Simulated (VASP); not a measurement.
# Si11N16 (a cell with a defect) in VASP: a series of runs, part 3 of 4

VASP 6.6.1. Earlier steps stand in the parts before.

## (5) Single point, PBE

Input file INCAR:

```
PREC = Accurate ; ENCUT = 520
EDIFF = 1E-6 ; ISMEAR = -1
SIGMA = 0.01 ; LREAL = F
LASPH = T ; NELM = 120
ALGO = Normal ; ISIF = 2
LWAVE = F ; LCHARG = T
GGA = PE ; LELF = T
LVHAR = T ; NBANDS = 81
NELECT = 128.0 ; GGA_COMPAT = F
```

Input file KPOINTS:

```
regular mesh
0
Gamma
  1 1 1
```

Input file POSCAR:

```
Si11N16
1.0
    7.6639217100      0.0000000000      0.0000000000
   -3.8319608600      6.6371509000      0.0000000000
    0.0000000000      0.0000000000      5.8525451500
Si N
11 16
Direct
    0.2285079868      0.8247513679      0.3786237876
    0.3942355335      0.2280970997      0.1252921488
    0.8170656798      0.5915156943      0.1262012331
    0.1815773903      0.3921592760      0.3730633145
    0.5902725379      0.7710778313      0.3768335115
    0.7678364484      0.1815427077      0.1263432456
    0.2282304315      0.8254479445      0.8699005186
    0.8251911838      0.5937611091      0.6259153208
    0.1855271207      0.4006098810      0.8803276598
    0.5885563748      0.7677745881      0.8763631537
    0.7807783173      0.1863264095      0.6277316926
    0.3312335382      0.6606973729      0.3715051666
    0.6596809450      0.3320796001      0.1295285818
    0.9620566543      0.6792891112      0.3689925528
    0.3054731193      0.9611434233      0.1230485630
    0.6708005223      0.7102258195      0.1277260517
    0.3089516671      0.2749130645      0.3616198400
    0.0251958479      0.3450216985      0.1249180648
    0.7085646458      0.0355015165      0.3754535128
    0.3310990185      0.6656372893      0.8792914636
    0.7048528317      0.3489691718      0.6270236162
    0.9612610694      0.6808348101      0.8826054009
    0.2811606963      0.9350048165      0.6243729130
    0.6747126649      0.7133086703      0.6255701032
    0.3439739664      0.3181210045      0.8943959306
    0.0454652610      0.3188493893      0.6286877018
    0.7085087017      0.0338138602      0.8782170001
```

Potentials or basis: VASP PAW PBE potentials, release 64 (Si, N).

Launch:

```bash
> cat potpaw_PBE.64/Si/POTCAR potpaw_PBE.64/N/POTCAR > POTCAR
> mpirun -np 1 vasp_gam > vasp.out
```

OUTCAR:

```text
PREC = Accurate
   ENCUT = 520
   EDIFF = 1E-6
   ISMEAR = -1
   LREAL = F
   LASPH = T
   NELM = 120
   ISIF = 2
   GGA = PE
   NELECT = 128.0

 ion  position               nearest neighbor table
   1  0.229  0.825  0.379-  23 1.61  15 1.75  14 1.77  12 1.79   7 2.88   7 2.98   5 3.00   8 3.05
                             2 3.07   3 3.11
   2  0.394  0.228  0.125-  17 1.64  25 1.65  13 1.78  15 1.80   4 2.90   9 2.91   3 3.04   6 3.06
                             1 3.07   7 3.07
   3  0.817  0.592  0.126-  14 1.72  22 1.72  13 1.74  16 1.76   8 2.93   8 2.93   6 2.97   2 3.04
                            10 3.07   5 3.08   1 3.11   7 3.12
   4  0.182  0.392  0.373-  17 1.63  26 1.75  12 1.79  18 1.80   9 2.88   2 2.90   9 2.97   5 3.02
                            11 3.05   6 3.10
   5  0.590  0.771  0.377-  12 1.73  16 1.74  24 1.74  19 1.76  10 2.92  10 2.93   1 3.00   4 3.02
                             3 3.08   6 3.10   8 3.11  11 3.13
   6  0.768  0.182  0.126-  13 1.72  18 1.73  19 1.75  27 1.76  11 2.92  11 2.94   3 2.97   2 3.06
                             5 3.10   4 3.10  10 3.12   9 3.12
   7  0.228  0.825  0.870-  23 1.61  15 1.74  20 1.76  22 1.78   1 2.88   1 2.98  10 3.01   8 3.04
                             2 3.07   9 3.11   3 3.12
   8  0.825  0.594  0.626-  21 1.62  22 1.76  14 1.76  24 1.80   3 2.93   3 2.93  11 2.97   7 3.04
                             1 3.05  10 3.10   5 3.11
   9  0.186  0.401  0.880-  25 1.63  26 1.74  20 1.76  18 1.79   4 2.88   2 2.91  10 2.96   4 2.97
[... 7 lines left out ...]
  14  0.962  0.679  0.369-   3 1.72   8 1.76   1 1.77
  15  0.305  0.961  0.123-   7 1.74   1 1.75   2 1.80
  16  0.671  0.710  0.128-   5 1.74  10 1.74   3 1.76
  17  0.309  0.275  0.362-   4 1.63   2 1.64
  18  0.025  0.345  0.125-   6 1.73   9 1.79   4 1.80
  19  0.709  0.036  0.375-   6 1.75   5 1.76  11 1.78
  20  0.331  0.666  0.879-  10 1.72   7 1.76   9 1.76
  21  0.705  0.349  0.627-  11 1.62   8 1.62
  22  0.961  0.681  0.883-   3 1.72   8 1.76   7 1.78
  23  0.281  0.935  0.624-   7 1.61   1 1.61
  24  0.675  0.713  0.626-   5 1.74  10 1.74   8 1.80
  25  0.344  0.318  0.894-   9 1.63   2 1.65
  26  0.045  0.319  0.629-   9 1.74   4 1.75  11 1.76
  27  0.709  0.034  0.878-   6 1.76  10 1.77  11 1.78

  LATTYP: Found a hexagonal cell.
 ALAT       =     7.6639217100
 C/A-ratio  =     0.7636488695

  Lattice vectors:

 A1 = (   7.6639217100,   0.0000000000,   0.0000000000)
 A2 = (  -3.8319608600,   6.6371509000,   0.0000000000)
 A3 = (   0.0000000000,   0.0000000000,   5.8525451500)

Analysis of symmetry for initial positions (statically):
=====================================================================
 Subroutine PRICEL returns:
 Original cell was already a primitive cell.

 Routine SETGRP: Setting up the symmetry group for a
 hexagonal supercell.

 Subroutine GETGRP returns: Found  1 space group operations
 (whereof  1 operations were pure point group operations)
 out of a pool of 24 trial point group operations.

The static configuration has the point symmetry C_1 .

Analysis of symmetry for dynamics (positions and initial velocities):
=====================================================================
 Subroutine PRICEL returns:
 Original cell was already a primitive cell.

 Routine SETGRP: Setting up the symmetry group for a
 hexagonal supercell.

 Subroutine GETGRP returns: Found  1 space group operations
 (whereof  1 operations were pure point group operations)
 out of a pool of 24 trial point group operations.

The dynamic configuration has the point symmetry C_1 .

[... 105 lines left out ...]
  0.000000  0.000000  0.000000      1.000000
   k-points           NKPTS =      1   k-points in BZ     NKDIM =      1   number of bands    NBANDS=     81
   number of dos      NEDOS =    301   number of ions     NIONS =     27
   total plane-waves  NPLWV = 172800
   dimension x,y,z NGX =    60 NGY =   60 NGZ =   48
   dimension x,y,z NGXF=   120 NGYF=  120 NGZF=   96
   ions per type =              11  16
   NGX,Y,Z   is equivalent  to a cutoff of  13.02, 13.02, 13.63 a.u.
   NGXF,Y,Z  is equivalent  to a cutoff of  26.03, 26.03, 27.27 a.u.
 SYSTEM =  unknown system
   PREC   = accura    normal or accurate (medium, high low for compatibility)
   ISTART =      0    job   : 0-new  1-cont  2-samecut
   ICHARG =      2    charge: 1-file 2-atom 10-const
   ISPIN  =      1    spin polarized calculation?
   LNONCOLLINEAR =      F non collinear calculations
   LSORBIT =      F    spin-orbit coupling
   LASPH  =      T    aspherical Exc in radial PAW
   ENCUT  =  520.0 eV  38.22 Ry    6.18 a.u.  14.25 14.25 10.88*2*pi/ulx,y,z
   NELM   =    120;   NELMIN=  2; NELMDL= -5     # of ELM steps
   EDIFF  = 0.1E-05   stopping-criterion for ELM
   LREAL  =      F    real-space projection
   EDIFFG = 0.1E-04   stopping-criterion for IOM
   NSW    =      0    number of steps for IOM
   IBRION =     -1    ionic relax: 0-MD 1-quasi-New 2-CG
   NFREE  =      0    steps in history (QN), initial steepest desc. (CG)
   ISIF   =      2    stress and relaxation
   ISYM   =      2    0-nonsym 1-usesym 2-fastsym
   POTIM  = 0.5000    time-step for ionic-motion
   TEBEG  =    0.0;   TEEND  =   0.0 temperature during run
   PSTRESS=    0.0 pullay stress
   NELECT =     128.0000    total number of electrons
   NUPDOWN=      -1.0000    fix difference up-down
   EMIN   =  10.00;   EMAX   =-10.00  energy-range for DOS
   EFERMI =   0.00;   METHOD = LEGACY
   ISMEAR =    -1;   SIGMA  =   0.01  broadening in eV -4-tet -1-fermi 0-gaus
   EFERMI_NEDOS =   21; number of points for ismear=-14 and -15
   IALGO  =     38    algorithm
   IMIX   =      4    mixing-type and parameters
     AMIX     =   0.40;   BMIX     =  1.00
     AMIX_MAG =   1.60;   BMIX_MAG =  1.00
  volume/ion in A,a.u.               =      11.03        74.41
  Fermi-wavevector in a.u.,A,eV,Ry     =   1.235622  2.334987 20.772856  1.526762
  Thomas-Fermi vector in A             =   2.370264
   LORBIT       =      0    0 simple, 1 ext, 2 COOP (PROOUT), +10 PAW based schemes
   GGA     = PE    functional components
   LHFCALC =     F    Hartree Fock is set to
   AEXX    =    0.0000 exact exchange contribution
   IVDW    =     0    specifies the selected vdW correction
   LEPSILON=     F    determine dielectric tensor
   LRPA    =     F    only Hartree local field effects (RPA)
 non-spin polarized calculation
  energy-cutoff  :      520.00
  volume of cell :      297.70
 maximum number of plane-waves:      3992
 NGX is ok and might be reduce to    60
   NGX = 29   NGY = 29   NGZ = 21

 number of electron     128.0000000 magnetization

 Free energy of the ion-electron system (eV)
  ---------------------------------------------------
  ext. energy  EPLUGINS =         0.00000000
  ---------------------------------------------------
  free energy    TOTEN  =      -184.19268441 eV

  energy without entropy =     -184.19268441  energy(sigma->0) =     -184.19268441

 E-fermi :   7.1698     XC(G=0): -10.6293

 val. band max:        6.9290003382   @ k =   0.0000   0.0000   0.0000
 cond. band min:       9.6269517234   @ k =   0.0000   0.0000   0.0000
 fundamental gap:      2.6979513851
 Fermi energy:         7.1697711996

 k-point     1 :       0.0000    0.0000    0.0000
  band No.  band energies     occupation
      1     -12.4327      2.00000
      2     -11.1065      2.00000
      3     -10.8364      2.00000
      4     -10.3886      2.00000
      5     -10.0418      2.00000
      6     -10.0245      2.00000
[... 68 lines left out ...]
     75      12.5384      0.00000
     76      12.7248      0.00000
 [bands above 76 left out]

------------------------ aborting loop because EDIFF is reached ----------------------------------------

  FORCE on cell =-STRESS in cart. coord.  units (eV):
  Direction    XX          YY          ZZ          XY          YZ          ZX
  --------------------------------------------------------------------------------------
  -------------------------------------------------------------------------------------
  Total       44.4983888     36.9943921     67.5703054     -2.4699763      0.6422363      0.3671114
  in kB      239.4844640    199.0989425    363.6544780    -13.2930869      3.4564311      1.9757454
  external PRESSURE =     267.4126282 kB  Pullay stress =       0.0000000 kB

 VOLUME and BASIS-vectors are now :
 -----------------------------------------------------------------------------
  energy-cutoff  :      520.00
  volume of cell :      297.70
      direct lattice vectors                 reciprocal lattice vectors
     7.663921710  0.000000000  0.000000000     0.130481500  0.075333529  0.000000000
    -3.831960860  6.637150900  0.000000000     0.000000000  0.150667058  0.000000000
     0.000000000  0.000000000  5.852545150     0.000000000  0.000000000  0.170865833

 POSITION                                       TOTAL-FORCE (eV/Angst)
 -----------------------------------------------------------------------------------
     -1.40915      5.47400      2.21591        -0.009355      0.001142     -0.023638
      2.14733      1.51391      0.73328         0.046722     -0.014432      0.001201
      3.99526      3.92598      0.73860        -0.005928      0.009445      0.000404
     -0.11114      2.60282      2.18337        -0.026365      0.016443      0.014196
      1.56906      5.11776      2.20544         0.020723      0.001839     -0.001649
      5.18897      1.20493      0.73943        -0.004802     -0.013601     -0.001387
[... 19 lines left out ...]
     -0.87338      2.11625      3.67942         0.002996      0.010654      0.006076
      5.30038      0.22443      5.13980        -0.000963      0.007876     -0.002058
 -----------------------------------------------------------------------------------
    total drift:                                0.000134     -0.000018      0.000041

  FREE ENERGIE OF THE ION-ELECTRON SYSTEM (eV)
  ---------------------------------------------------
  free  energy   TOTEN  =      -184.1926844131 eV

  energy  without entropy=     -184.1926844131  energy(sigma->0) =     -184.19268441
```

It took 39 s on 1 thread of Intel Xeon 8481C, shared host; peak memory 0.39 GiB.

What came out:

```
Free energy   : -184.1927 eV
Largest force : 0.049 eV/Å
```

Forces in eV/Å, atoms in the order of the input:
```
Si  -0.009  0.001 -0.024
Si   0.047 -0.014  0.001
Si  -0.006  0.009  0.000
Si  -0.026  0.016  0.014
Si   0.021  0.002 -0.002
Si  -0.005 -0.014 -0.001
Si  -0.006  0.001  0.024
Si  -0.005  0.025  0.002
Si  -0.030  0.011 -0.014
Si   0.019 -0.005  0.002
Si   0.015 -0.027  0.001
N   -0.015 -0.008 -0.005
N   -0.018 -0.011 -0.003
N    0.009 -0.003  0.001
N   -0.007 -0.005 -0.003
N    0.000 -0.001 -0.001
N    0.004 -0.010 -0.007
N    0.015  0.006 -0.001
N   -0.002  0.005  0.004
N   -0.020 -0.005  0.004
N   -0.013  0.000 -0.004
N    0.009 -0.003 -0.002
N    0.005  0.001  0.001
N    0.004  0.004  0.001
N    0.014  0.007  0.006
N    0.003  0.011  0.006
N   -0.001  0.008 -0.002
```

Caveat: the k points lie up to 1.07 Å⁻¹ apart, too coarse for converged energies, forces and pressures; the cell carries a net charge on a neutralising background, which shifts energy and pressure; the cell is charged against a uniform background, so pressure and absolute levels hang on convention.

(Part 3 of 4 ends here.)
